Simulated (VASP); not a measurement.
# WO (R3m) in VASP: notebook

The runs below take WO through single point, with PBE.

All numbers are computed with VASP 6.6.1; they aren't measurements. Logs are shortened: lines on timing, memory, paths and dates and some standing lists are left out, and cuts for length are marked.

## (1) The cell of the first run

The structure is trigonal, space group R3m (No. 160). The conventional cell has a = 3.253 Å, b = 3.253 Å, c = 7.967 Å, α = 90.00°, β = 90.00°, γ = 120.00°. W (site symmetry 3m) has 4 O at 1.85 to 2.04 Å within 2.5 Å. Within 2.5 Å of O (site symmetry 3m) lie 4 W at 1.85 to 2.04 Å.

## (2) Single point, PBE

Input file INCAR:

```
  PREC = Accurate
  ENCUT = 600
  EDIFF = 1E-6
  ISMEAR = -1
  SIGMA = 0.05
  LREAL = F
  LASPH = T
  NELM = 120
  ALGO = Normal
  ISIF = 2
  LWAVE = F
  LCHARG = F
  GGA = PE
  NBANDS = 17
  GGA_COMPAT = F
```

Input file KPOINTS:

```
regular mesh
0
Gamma
  3 3 3
```

Input file POSCAR:

```
WO
1.0
    0.0000000000      2.3000000000      2.3000000000
    2.3000000000      0.0000000000      2.3000000000
    2.3000000000      2.3000000000      0.0000000000
W O
1 1
Direct
    0.0000000000      0.0000000000      0.0000000000
    0.2321952170      0.2321952170      0.2321952170
```

Potentials or basis: VASP PAW PBE potentials, release 64 (W_sv, O).

Run with:

```sh
> cat potpaw_PBE.64/W_sv/POTCAR potpaw_PBE.64/O/POTCAR > POTCAR
> mpirun -np 1 vasp_std > vasp.out
```

OUTCAR:

```text
PREC = Accurate
   ENCUT = 600
   EDIFF = 1E-6
   ISMEAR = -1
   LREAL = F
   LASPH = T
   NELM = 120
   ISIF = 2
   GGA = PE

 ion  position               nearest neighbor table
   1  0.000  0.000  0.000-   2 1.85   2 2.04   2 2.04   2 2.04
   2  0.232  0.232  0.232-   1 1.85   1 2.04   1 2.04   1 2.04

  LATTYP: Found a face centered cubic cell.
 ALAT       =     4.6000000000

  Lattice vectors:

 A1 = (   0.0000000000,   2.3000000000,   2.3000000000)
 A2 = (   2.3000000000,   0.0000000000,   2.3000000000)
 A3 = (   2.3000000000,   2.3000000000,   0.0000000000)

Analysis of symmetry for initial positions (statically):
=====================================================================
 Subroutine PRICEL returns:
 Original cell was already a primitive cell.

 Routine SETGRP: Setting up the symmetry group for a
 face centered cubic supercell.

 Subroutine GETGRP returns: Found  6 space group operations
 (whereof  6 operations were pure point group operations)
 out of a pool of 48 trial point group operations.

The static configuration has the point symmetry C_3v.

Analysis of symmetry for dynamics (positions and initial velocities):
=====================================================================
 Subroutine PRICEL returns:
 Original cell was already a primitive cell.

 Routine SETGRP: Setting up the symmetry group for a
 face centered cubic supercell.

 Subroutine GETGRP returns: Found  6 space group operations
 (whereof  6 operations were pure point group operations)
 out of a pool of 48 trial point group operations.

The dynamic configuration has the point symmetry C_3v.

 Subroutine INISYM returns: Found  6 space group operations
 (whereof  6 operations are pure point group operations),
 and found     1 'primitive' translations

----------------------------------------------------------------------------------------

                                     Primitive cell

  volume of cell :      24.3340

  direct lattice vectors                    reciprocal lattice vectors
     0.000000000  2.300000000  2.300000000    -0.217391304  0.217391304  0.217391304
     2.300000000  0.000000000  2.300000000     0.217391304 -0.217391304  0.217391304
     2.300000000  2.300000000  0.000000000     0.217391304  0.217391304 -0.217391304

  length of vectors
     3.252691193  3.252691193  3.252691193     0.376532784  0.376532784  0.376532784

  position of ions in fractional coordinates (direct lattice)
     0.000000000  0.000000000  0.000000000
     0.232195217  0.232195217  0.232195217

  ion indices of the primitive-cell ions
   primitive index   ion index
                 1           1
                 2           2

----------------------------------------------------------------------------------------

 KPOINTS: regular mesh

Automatic generation of k-mesh.
 Grid dimensions read from file:
 generate k-points for:    3    3    3

 Generating k-lattice:

  Cartesian coordinates                     Fractional coordinates (reciprocal lattice)
    -0.072463768  0.072463768  0.072463768     0.333333333  0.000000000  0.000000000
     0.072463768 -0.072463768  0.072463768     0.000000000  0.333333333  0.000000000
     0.072463768  0.072463768 -0.072463768     0.000000000  0.000000000  0.333333333

  Length of vectors
     0.125510928  0.125510928  0.125510928

  Shift w.r.t. Gamma in fractional coordinates (k-lattice)
     0.000000000  0.000000000  0.000000000

 Subroutine IBZKPT returns following result:
 ===========================================

 Found      6 irreducible k-points:

 Following reciprocal coordinates:
            Coordinates               Weight
  0.000000  0.000000  0.000000      1.000000
  0.333333  0.000000  0.000000      6.000000
  0.333333  0.333333  0.333333      2.000000
  0.333333  0.333333  0.000000      6.000000
 -0.333333  0.333333  0.000000      6.000000
  0.333333  0.333333 -0.333333      6.000000
   k-points           NKPTS =      6   k-points in BZ     NKDIM =      6   number of bands    NBANDS=     17
   number of dos      NEDOS =    301   number of ions     NIONS =      2
   total plane-waves  NPLWV =  21952
   dimension x,y,z NGX =    28 NGY =   28 NGZ =   28
   dimension x,y,z NGXF=    56 NGYF=   56 NGZF=   56
   ions per type =               1   1
   NGX,Y,Z   is equivalent  to a cutoff of  14.31, 14.31, 14.31 a.u.
   NGXF,Y,Z  is equivalent  to a cutoff of  28.62, 28.62, 28.62 a.u.
 SYSTEM =  unknown system
   PREC   = accura    normal or accurate (medium, high low for compatibility)
   ISTART =      0    job   : 0-new  1-cont  2-samecut
   ICHARG =      2    charge: 1-file 2-atom 10-const
   ISPIN  =      1    spin polarized calculation?
   LNONCOLLINEAR =      F non collinear calculations
   LSORBIT =      F    spin-orbit coupling
   LASPH  =      T    aspherical Exc in radial PAW
   ENCUT  =  600.0 eV  44.10 Ry    6.64 a.u.   6.50  6.50  6.50*2*pi/ulx,y,z
   NELM   =    120;   NELMIN=  2; NELMDL= -5     # of ELM steps
   EDIFF  = 0.1E-05   stopping-criterion for ELM
   LREAL  =      F    real-space projection
   EDIFFG = 0.1E-04   stopping-criterion for IOM
   NSW    =      0    number of steps for IOM
   IBRION =     -1    ionic relax: 0-MD 1-quasi-New 2-CG
   NFREE  =      0    steps in history (QN), initial steepest desc. (CG)
   ISIF   =      2    stress and relaxation
   ISYM   =      2    0-nonsym 1-usesym 2-fastsym
   POTIM  = 0.5000    time-step for ionic-motion
   TEBEG  =    0.0;   TEEND  =   0.0 temperature during run
   PSTRESS=    0.0 pullay stress
   NELECT =      20.0000    total number of electrons
   NUPDOWN=      -1.0000    fix difference up-down
   EMIN   =  10.00;   EMAX   =-10.00  energy-range for DOS
   EFERMI =   0.00;   METHOD = LEGACY
   ISMEAR =    -1;   SIGMA  =   0.05  broadening in eV -4-tet -1-fermi 0-gaus
   EFERMI_NEDOS =   21; number of points for ismear=-14 and -15
   IALGO  =     38    algorithm
   IMIX   =      4    mixing-type and parameters
     AMIX     =   0.40;   BMIX     =  1.00
     AMIX_MAG =   1.60;   BMIX_MAG =  1.00
  volume/ion in A,a.u.               =      12.17        82.11
  Fermi-wavevector in a.u.,A,eV,Ry     =   1.533488  2.897872 31.995255  2.351585
  Thomas-Fermi vector in A             =   2.640548
   LORBIT       =      0    0 simple, 1 ext, 2 COOP (PROOUT), +10 PAW based schemes
   GGA     = PE    functional components
   LHFCALC =     F    Hartree Fock is set to
   AEXX    =    0.0000 exact exchange contribution
   IVDW    =     0    specifies the selected vdW correction
   LEPSILON=     F    determine dielectric tensor
   LRPA    =     F    only Hartree local field effects (RPA)
 non-spin polarized calculation
  energy-cutoff  :      600.00
  volume of cell :       24.33
 maximum number of plane-waves:       869
 NGX is ok and might be reduce to    28
   NGX = 13   NGY = 13   NGZ = 13

 number of electron      20.0000001 magnetization

 Free energy of the ion-electron system (eV)
  ---------------------------------------------------
  ext. energy  EPLUGINS =         0.00000000
  ---------------------------------------------------
  free energy    TOTEN  =       -17.76945314 eV

  energy without entropy =      -17.73253775  energy(sigma->0) =      -17.75099544

 E-fermi :   9.9333     XC(G=0): -12.6836

 val. band max:        9.9105060218   @ k =   0.3333   0.3333  -0.3333
 cond. band min:      10.0284778601   @ k =   0.3333   0.0000   0.0000
 fundamental gap:      0.1179718383
 Fermi energy:         9.9332589229

 k-point     1 :       0.0000    0.0000    0.0000
  band No.  band energies     occupation
      1     -64.9355      2.00000
      2     -29.2887      2.00000
      3     -28.9994      2.00000
      4     -28.9994      2.00000
      5     -12.9583      2.00000
      6       0.4572      2.00000
[... 9 lines left out ...]
     16      24.1062      0.00000
     17      24.1062      0.00000

 k-point     2 :       0.3333    0.0000    0.0000
  band No.  band energies     occupation
      1     -64.9200      2.00000
      2     -29.4575      2.00000
      3     -29.2217      2.00000
      4     -29.0397      2.00000
      5     -12.3837      2.00000
      6       0.6462      2.00000
[... 9 lines left out ...]
     16      25.1904      0.00000
     17      26.0805      0.00000

 k-point     3 :       0.3333    0.3333    0.3333
  band No.  band energies     occupation
      1     -64.9186      2.00000
      2     -29.6884      2.00000
      3     -29.0494      2.00000
      4     -29.0494      2.00000
      5     -12.1338      2.00000
      6       0.5236      2.00000
[... 9 lines left out ...]
     16      25.5979      0.00000
     17      25.5979      0.00000

 k-point     4 :       0.3333    0.3333    0.0000
  band No.  band energies     occupation
      1     -64.9143      2.00000
      2     -29.5665      2.00000
      3     -29.2002      2.00000
      4     -29.1146      2.00000
      5     -12.1095      2.00000
      6      -0.1613      2.00000
[... 9 lines left out ...]
     16      22.6851      0.00000
     17      23.0102      0.00000

 k-point     5 :      -0.3333    0.3333    0.0000
  band No.  band energies     occupation
      1     -64.9094      2.00000
      2     -29.5526      2.00000
      3     -29.2800      2.00000
      4     -29.1789      2.00000
      5     -11.9841      2.00000
      6       0.5820      2.00000
[... 9 lines left out ...]
     16      20.3104      0.00000
     17      25.1761      0.00000

 k-point     6 :       0.3333    0.3333   -0.3333
  band No.  band energies     occupation
      1     -64.9087      2.00000
      2     -29.6632      2.00000
      3     -29.2798      2.00000
      4     -29.1022      2.00000
      5     -11.8595      2.00000
      6       0.9641      2.00000
[... 9 lines left out ...]
     16      20.8459      0.00000
     17      24.3356      0.00000

------------------------ aborting loop because EDIFF is reached ----------------------------------------

  FORCE on cell =-STRESS in cart. coord.  units (eV):
  Direction    XX          YY          ZZ          XY          YZ          ZX
  --------------------------------------------------------------------------------------
  -------------------------------------------------------------------------------------
  Total        3.7867649      3.7867649      3.7867649      2.8546663      2.8546663      2.8546663
  in kB      249.3247672    249.3247672    249.3247672    187.9543720    187.9543720    187.9543720
  external PRESSURE =     249.3247672 kB  Pullay stress =       0.0000000 kB

 VOLUME and BASIS-vectors are now :
 -----------------------------------------------------------------------------
  energy-cutoff  :      600.00
  volume of cell :       24.33
      direct lattice vectors                 reciprocal lattice vectors
     0.000000000  2.300000000  2.300000000    -0.217391304  0.217391304  0.217391304
     2.300000000  0.000000000  2.300000000     0.217391304 -0.217391304  0.217391304
     2.300000000  2.300000000  0.000000000     0.217391304  0.217391304 -0.217391304

 POSITION                                       TOTAL-FORCE (eV/Angst)
 -----------------------------------------------------------------------------------
      0.00000      0.00000      0.00000        -0.456395     -0.456395     -0.456395
      1.06810      1.06810      1.06810         0.456395      0.456395      0.456395
 -----------------------------------------------------------------------------------
    total drift:                                0.000040      0.000040      0.000040

  FREE ENERGIE OF THE ION-ELECTRON SYSTEM (eV)
  ---------------------------------------------------
  free  energy   TOTEN  =       -17.7694531384 eV

  energy  without entropy=      -17.7325377486  energy(sigma->0) =      -17.75099544
```

It took 5.3 s on 1 thread of Intel Xeon 6455B, shared host; peak memory 0.15 GiB.

What came out:

| Quantity | Value |
| --- | --- |
| Free energy | -17.7695 eV |
| Pressure | 24.9 GPa |
| Largest force | 0.790 eV/Å |
| Band gap on the k mesh | zero (band 10 reaches 10.67 eV, above the bottom of band 11 at 9.39 eV) |

Forces on the atoms (eV/Å):
```
W   -0.456 -0.456 -0.456
O    0.456  0.456  0.456
```

Caveat: the k points lie up to 0.79 Å⁻¹ apart; spin-orbit coupling is left out, which moves the levels of the heavy elements.

## (3) Single point, PBE

Input file INCAR:

```
SYSTEM = WO
PREC     = Accurate       ! precision mode
ENCUT    = 600            ! plane-wave cutoff, eV
EDIFF    = 1E-6           ! SCF threshold, eV
ISMEAR   = -1             ! smearing method
SIGMA    = 0.05           ! smearing width, eV
LREAL    = .FALSE.        ! projectors in reciprocal space
LASPH    = .TRUE.         ! aspherical terms in the spheres
NELM     = 120            ! most SCF steps
ALGO     = Normal         ! electronic algorithm
ISIF     = 2              ! what is computed and relaxed
LWAVE    = .FALSE.        ! write WAVECAR
LCHARG   = .FALSE.        ! write CHGCAR
GGA      = PE             ! functional
NBANDS   = 17             ! bands
GGA_COMPAT= .FALSE.
```

Input file KPOINTS:

```
Automatic mesh
0
G
  3 3 3
  0 0 0
```

POSCAR is that of step 2.

Potentials or basis: VASP PAW PBE potentials, release 64 (W_sv, O).

Run with:

```sh
> cat potpaw_PBE.64/W_sv/POTCAR potpaw_PBE.64/O/POTCAR > POTCAR
> mpirun -np 1 vasp_std > vasp.out
```

It took 5.7 s on 1 thread of Intel Xeon 6455B, shared host; peak memory 0.16 GiB.

It converged, with:

```
Free energy            : -17.7695 eV
Pressure               : 24.9 GPa
Largest force          : 0.790 eV/Å
Band gap on the k mesh : zero (band 10 reaches 10.67 eV, above the bottom of band 11 at 9.39 eV)
```

Forces in eV/Å, atoms in the order of the input:
```
W   -0.456 -0.456 -0.456
O    0.456  0.456  0.456
```

Stress tensor (GPa, compression positive):
```
24.93 18.80 18.80
18.80 24.93 18.80
18.80 18.80 24.93
```

Levels at points of the mesh, in eV from the Fermi level:
```
           k point  band 8  band 9  band 10  band 11  band 12  band 13
(0.00, 0.00, 0.00)   -9.02   -2.98    -0.16    -0.16     3.71     3.71
```

Caveat: the k points lie up to 0.79 Å⁻¹ apart; spin-orbit coupling is left out, which moves the levels of the heavy elements.
